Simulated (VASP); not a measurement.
# Hf4Al21S8 (an interface model) in VASP: single point with PBE+D3(BJ)

Aim: the single point of Hf4Al21S8 (an interface model) with PBE+D3(BJ).

Everything below comes from runs of VASP 6.6.1. Logs are shortened: lines on timing, memory, paths and dates and some standing lists are left out, and cuts for length are marked.

## Step 1: The cell of the first run

The cell holds layers of an interface, 33 atoms: a = 7.236 Å, b = 7.236 Å, c = 24.378 Å, α = 90.00°, β = 90.00°, γ = 120.00°.

## Step 2: Single point, PBE+D3(BJ)

The input, INCAR:

```
PREC = Accurate ; ENCUT = 400
EDIFF = 1E-6 ; ISMEAR = 1
SIGMA = 0.1 ; LREAL = Auto
LASPH = True ; NELM = 120
ALGO = Normal ; ISIF = 2
LWAVE = False ; LCHARG = True
LDIPOL = True ; IDIPOL = 3
DIPOL = 0.5 0.5 0.483 ; GGA = PE
IVDW = 12 ; LELF = True
LVHAR = True ; LVACPOTAV = True
NBANDS = 98 ; GGA_COMPAT = False
NELMDL = -8
```

The input, KPOINTS:

```
regular mesh
0
Gamma
  4 4 1
```

The input, POSCAR:

```
Hf4Al21S8
1.0
    7.2357088820      0.0000000000      0.0000000000
   -3.6178544410      6.2663077062      0.0000000000
    0.0000000000      0.0000000000     24.3777557599
Al S Hf
21 8 4
Direct
    0.0000000000      0.0000000000      0.2871470233
    0.1428570000      0.4285710000      0.2871470233
    0.2857140000      0.8571430000      0.2871470233
    0.4285710000      0.2857140000      0.2871470233
    0.5714290000      0.7142860000      0.2871470233
    0.7142860000      0.1428570000      0.2871470233
    0.8571430000      0.5714290000      0.2871470233
    0.2375075223      0.0470782660      0.3850643621
    0.3800098994      0.4780073692      0.3851730682
    0.5219926308      0.9020025302      0.3851730682
    0.6666666667      0.3333333333      0.3836057751
    0.8095707437      0.7624924777      0.3850643621
    0.9529217340      0.1904292563      0.3850643621
    0.0979974698      0.6199901006      0.3851730682
    0.4751637039      0.0951179862      0.4815958740
    0.6199542824      0.5248362961      0.4815958740
    0.7620116480      0.9531568057      0.4824793143
    0.9048820138      0.3800457176      0.4815958740
    0.0468431943      0.8088548424      0.4824793143
    0.1911451576      0.2379883520      0.4824793143
    0.3333333333      0.6666666667      0.4910594322
    0.8347944651      0.1670178454      0.5917392811
    0.8329821546      0.6677766196      0.5917392811
    0.3322233804      0.1652055349      0.5917392811
    0.3333333333      0.6666666667      0.5925321864
    1.0000000000      0.0000000000      0.7139098672
    0.9995202735      0.4992483739      0.7126513819
    0.4997281003      0.0004797265      0.7126513819
    0.5007516261      0.5002718997      0.7126513819
    0.6685599323      0.8346452689      0.6544794443
    0.6666666667      0.3333333333      0.6533861535
    0.1653547311      0.8339146634      0.6544794443
    0.1660853366      0.3314400677      0.6544794443
```

Potentials or basis: VASP PAW PBE potentials, release 64 (Al, S, Hf_pv).

Run with:

```bash
> cat potpaw_PBE.64/Al/POTCAR potpaw_PBE.64/S/POTCAR potpaw_PBE.64/Hf_pv/POTCAR > POTCAR
> mpirun -np 1 vasp_std > vasp.out
```

OUTCAR:

```text
PREC = Accurate
   ENCUT = 400
   EDIFF = 1E-6
   ISMEAR = 1
   LREAL = Auto
   LASPH = True
   NELM = 120
   ISIF = 2
   GGA = PE
   IVDW = 12
   NELMDL = -8
 IVDW          = 12

 ion  position               nearest neighbor table
   1  0.000  0.000  0.287-   2 2.73   7 2.73   5 2.73   4 2.73   6 2.73   3 2.73  12 2.86  13 2.86
                             8 2.86
   2  0.143  0.429  0.287-   1 2.73   6 2.73   4 2.73   7 2.73   3 2.73   5 2.73   9 2.86  14 2.86
                            13 2.86
   3  0.286  0.857  0.287-   4 2.73   7 2.73   1 2.73   6 2.73   2 2.73   5 2.73  14 2.86  10 2.86
                             8 2.86
   4  0.429  0.286  0.287-   3 2.73   1 2.73   2 2.73   5 2.73   7 2.73   6 2.73  11 2.83   8 2.86
                             9 2.87
   5  0.571  0.714  0.287-   6 2.73   1 2.73   7 2.73   4 2.73   2 2.73   3 2.73  10 2.86   9 2.86
                            12 2.86
   6  0.714  0.143  0.287-   5 2.73   2 2.73   1 2.73   3 2.73   7 2.73   4 2.73  11 2.83  13 2.86
                            10 2.87
   7  0.857  0.571  0.287-   1 2.73   3 2.73   5 2.73   2 2.73   6 2.73   4 2.73  11 2.83  12 2.86
                            14 2.87
   8  0.238  0.047  0.385-  14 2.73  12 2.73  13 2.73  10 2.74  11 2.74   9 2.75  15 2.83  20 2.85
                            19 2.85   1 2.86   3 2.86   4 2.86
   9  0.380  0.478  0.385-  10 2.70  14 2.70  13 2.73  12 2.74   8 2.75  11 2.75  16 2.84  20 2.85
[... 13 lines left out ...]
  16  0.620  0.525  0.482-  19 2.72  17 2.73  20 2.74  15 2.74  18 2.74  21 2.75  12 2.83   9 2.84
                            11 2.87  23 3.01
  17  0.762  0.953  0.482-  18 2.72  16 2.73  20 2.74  19 2.74  15 2.74  21 2.74  13 2.85  12 2.85
                            10 2.85  22 2.99
  18  0.905  0.380  0.482-  17 2.72  20 2.73  19 2.74  15 2.74  16 2.74  21 2.75  13 2.83  14 2.84
                            11 2.87  22 3.01
  19  0.047  0.809  0.482-  16 2.72  15 2.73  20 2.74  17 2.74  18 2.74  21 2.74  12 2.85   8 2.85
                            14 2.85  23 2.99
  20  0.191  0.238  0.482-  15 2.72  18 2.73  19 2.74  17 2.74  16 2.74  21 2.74   8 2.85  13 2.85
                             9 2.85  24 2.99
  21  0.333  0.667  0.491-  25 2.47  20 2.74  17 2.74  19 2.74  15 2.75  18 2.75  16 2.75  14 3.02
                            10 3.02   9 3.02
  22  0.835  0.167  0.592-  33 2.58  31 2.58  30 2.58  17 2.99  18 3.01
  23  0.833  0.668  0.592-  30 2.58  31 2.58  32 2.58  19 2.99  16 3.01
  24  0.332  0.165  0.592-  32 2.58  31 2.58  33 2.58  20 2.99  15 3.01
  25  0.333  0.667  0.593-  21 2.47  32 2.59  30 2.59  33 2.59
  26  0.000  0.000  0.714-  33 2.53  32 2.53  30 2.53
  27  1.000  0.499  0.713-  33 2.53  32 2.53  31 2.54
  28  0.500  0.000  0.713-  32 2.53  30 2.53  31 2.54
  29  0.501  0.500  0.713-  30 2.53  33 2.53  31 2.54
  30  0.669  0.835  0.654-  29 2.53  28 2.53  26 2.53  23 2.58  22 2.58  25 2.59  33 3.60  32 3.60
                            31 3.62  31 3.62  33 3.64  32 3.64
  31  0.667  0.333  0.653-  27 2.54  28 2.54  29 2.54  23 2.58  24 2.58  22 2.58  30 3.62  32 3.62
                            33 3.62  33 3.62  32 3.62  30 3.62
  32  0.165  0.834  0.654-  28 2.53  27 2.53  26 2.53  24 2.58  23 2.58  25 2.59  33 3.60  30 3.60
                            31 3.62  31 3.62  33 3.64  30 3.64
  33  0.166  0.331  0.654-  27 2.53  29 2.53  26 2.53  22 2.58  24 2.58  25 2.59  32 3.60  30 3.60
[... 203 lines left out ...]
   LORBIT       =      0    0 simple, 1 ext, 2 COOP (PROOUT), +10 PAW based schemes
   GGA     = PE    functional components
   LHFCALC =     F    Hartree Fock is set to
   AEXX    =    0.0000 exact exchange contribution
   IVDW    =    12    specifies the selected vdW correction
   LEPSILON=     F    determine dielectric tensor
   LRPA    =     F    only Hartree local field effects (RPA)
 non-spin polarized calculation
 Methfessel and Paxton  Order N= 1 SIGMA  =   0.10
  energy-cutoff  :      400.00
  volume of cell :     1105.32
 maximum number of plane-waves:     20101
 NGX is ok and might be reduce to    48
   NGX = 23   NGY = 23   NGZ = 79

 dipolmoment           0.000000      0.000000     -0.016442 electrons x Angstroem

 number of electron     151.0000008 magnetization

 dipolmoment           0.000000      0.000000      0.280545 electrons x Angstroem

 Free energy of the ion-electron system (eV)
  ---------------------------------------------------
  ext. energy  EPLUGINS =         0.00000000
  ---------------------------------------------------
  free energy    TOTEN  =      -166.00872573 eV

  energy without entropy =     -166.01275339  energy(sigma->0) =     -166.01006829

 E-fermi :   1.6434     XC(G=0):  -5.9901

 val. band max:        1.5890355044   @ k =   0.2500   0.0000   0.0000
 cond. band min:       1.8411003915   @ k =   0.5000   0.0000   0.0000
 fundamental gap:      0.2520648871
 Fermi energy:         1.6434495235

 k-point     1 :       0.0000    0.0000    0.0000
  band No.  band energies     occupation
      1     -30.2777      2.00000
      2     -30.2717      2.00000
      3     -30.2717      2.00000
      4     -30.1544      2.00000
      5     -30.1230      2.00000
      6     -30.1230      2.00000
[... 349 lines left out ...]
     86       3.0308     -0.00000
     87       3.0538     -0.00000
 [bands above 87 left out]

------------------------ aborting loop because EDIFF is reached ----------------------------------------

 Edisp (eV)   -9.60507

 E8    (eV) :    -4.3546

  FORCE on cell =-STRESS in cart. coord.  units (eV):
  Direction    XX          YY          ZZ          XY          YZ          ZX
  --------------------------------------------------------------------------------------
  -------------------------------------------------------------------------------------
  Total       0.43445     0.43445    -0.79895    -0.00000     0.00000     0.00000
  in kB       0.62975     0.62975    -1.15809    -0.00000     0.00000     0.00000
  external pressure =        0.03 kB  Pullay stress =        0.00 kB

 VOLUME and BASIS-vectors are now :
 -----------------------------------------------------------------------------
  energy-cutoff  :      400.00
  volume of cell :     1105.32
      direct lattice vectors                 reciprocal lattice vectors
     7.235708882  0.000000000  0.000000000     0.138203460  0.079791805  0.000000000
    -3.617854441  6.266307706  0.000000000     0.000000000  0.159583609  0.000000000
     0.000000000  0.000000000 24.377755760     0.000000000  0.000000000  0.041021003

 POSITION                                       TOTAL-FORCE (eV/Angst)
 -----------------------------------------------------------------------------------
      0.00000      0.00000      7.00000        -0.000000      0.000000     -0.005230
     -0.51684      2.68556      7.00000        -0.012874      0.002481      0.009839
     -1.03368      5.37112      7.00000         0.008586      0.009908      0.009839
      2.06734      1.79037      7.00000        -0.026493      0.028055     -0.006992
      1.55051      4.47594      7.00000         0.004288     -0.012390      0.009839
      4.65153      0.89519      7.00000        -0.011049     -0.036971     -0.006992
[... 25 lines left out ...]
     -1.82052      5.22557     15.95474        -0.044650      0.027146      0.002121
      0.00264      2.07691     15.95474        -0.001184     -0.052242      0.002121
 -----------------------------------------------------------------------------------
    total drift:                               -0.000000     -0.000000     -0.007155

  FREE ENERGIE OF THE ION-ELECTRON SYSTEM (eV)
  ---------------------------------------------------
  free  energy   TOTEN  =      -175.6137934030 eV

  energy  without entropy=     -175.6178210627  energy(sigma->0) =     -175.61513596

 vacuum level on the upper side and lower side of the slab         6.685         5.565
```

OSZICAR:

```text
N       E                     dE             d eps       ncg     rms          rms(c)
DAV:   1     0.656884037976E+03    0.65688E+03   -0.53150E+04   912   0.993E+02
DAV:   2    -0.887538609028E+02   -0.74564E+03   -0.71303E+03   962   0.219E+02
DAV:   3    -0.173618581002E+03   -0.84865E+02   -0.82449E+02  1048   0.635E+01
DAV:   4    -0.177246914463E+03   -0.36283E+01   -0.36068E+01  1024   0.146E+01
[... 12 lines left out ...]
DAV:  65    -0.166008720083E+03   -0.76594E-05   -0.46351E-07   552   0.168E-03    0.950E-03
DAV:  66    -0.166008722065E+03   -0.19819E-05   -0.17817E-07   576   0.104E-03    0.802E-03
DAV:  67    -0.166008724201E+03   -0.21361E-05   -0.29820E-07   520   0.130E-03    0.731E-03
DAV:  68    -0.166008725841E+03   -0.16394E-05   -0.38737E-07   560   0.137E-03    0.284E-03
DAV:  69    -0.166008725733E+03    0.10748E-06   -0.17302E-07   480   0.995E-04
   1 F= -.17561379E+03 E0= -.17561514E+03  d E =0.402766E-02
```

stdout:

```text
POSCAR found type information on POSCAR AlS Hf
 POSCAR found :  3 types and      33 ions
 scaLAPACK will be used
 LDA part: xc-table for (Slater+PW92), standard interpolation
 POSCAR, INCAR and KPOINTS ok, starting setup
 FFT: planning ... GRIDC
 FFT: planning ... GRID_SOFT
 FFT: planning ... GRID
 WAVECAR not read
 entering main loop
 -----------------------------------------------------------------------------
|                                                                             |
|           W    W    AA    RRRRR   N    N  II  N    N   GGGG   !!!           |
|           W    W   A  A   R    R  NN   N  II  NN   N  G    G  !!!           |
|           W    W  A    A  R    R  N N  N  II  N N  N  G       !!!           |
|           W WW W  AAAAAA  RRRRR   N  N N  II  N  N N  G  GGG   !            |
|           WW  WW  A    A  R   R   N   NN  II  N   NN  G    G                |
|           W    W  A    A  R    R  N    N  II  N    N   GGGG   !!!           |
|                                                                             |
|     Did not find any points to average over, which means that no vacuum     |
|     field-free region was found. Please increase the size of  your cell     |
|     in the dimension of the dipole correction to obtain accurate            |
|     workfunction values.                                                    |
|                                                                             |
 -----------------------------------------------------------------------------
```

Run time: 26 min. Hardware: 1 thread of Intel Xeon Platinum 8375C at 2.90GHz (Ice Lake), shared host; peak memory 0.84 GiB.

What came out:

```yaml
Free_energy: -175.6138 eV
Largest_force: 0.081 eV/Å
Band_gap_on_the_k_mesh: zero (an odd number of electrons rules out a gap without spin polarisation)
Dispersion_energy_per_atom: -0.291 eV
```

Forces on the atoms (eV/Å):
```
Al   0.000  0.000 -0.005
Al  -0.013  0.002  0.010
Al   0.009  0.010  0.010
Al  -0.026  0.028 -0.007
Al   0.004 -0.012  0.010
Al  -0.011 -0.037 -0.007
Al   0.038  0.009 -0.007
Al   0.006  0.009  0.000
Al   0.032 -0.026  0.001
Al   0.006  0.040  0.001
Al   0.000  0.000  0.014
Al   0.005 -0.010  0.000
Al  -0.011  0.001  0.000
Al  -0.038 -0.015  0.001
Al  -0.002  0.002 -0.020
Al   0.003  0.001 -0.020
Al   0.007  0.003 -0.010
Al  -0.001 -0.003 -0.020
Al  -0.006  0.005 -0.010
Al  -0.001 -0.007 -0.010
Al   0.000  0.000 -0.006
S    0.002  0.003  0.074
S   -0.003  0.000  0.074
S    0.001 -0.003  0.074
S    0.000  0.000  0.081
S    0.000  0.000 -0.081
S    0.004  0.003 -0.056
S    0.001 -0.005 -0.056
S   -0.004  0.002 -0.056
Hf   0.046  0.025  0.002
Hf   0.000  0.000  0.018
Hf  -0.045  0.027  0.002
Hf  -0.001 -0.052  0.002
```

Caveat: spin-orbit coupling is left out, which moves the levels of the heavy elements.

The gap in the log of VASP goes by the Fermi energy; the results here count the filled bands.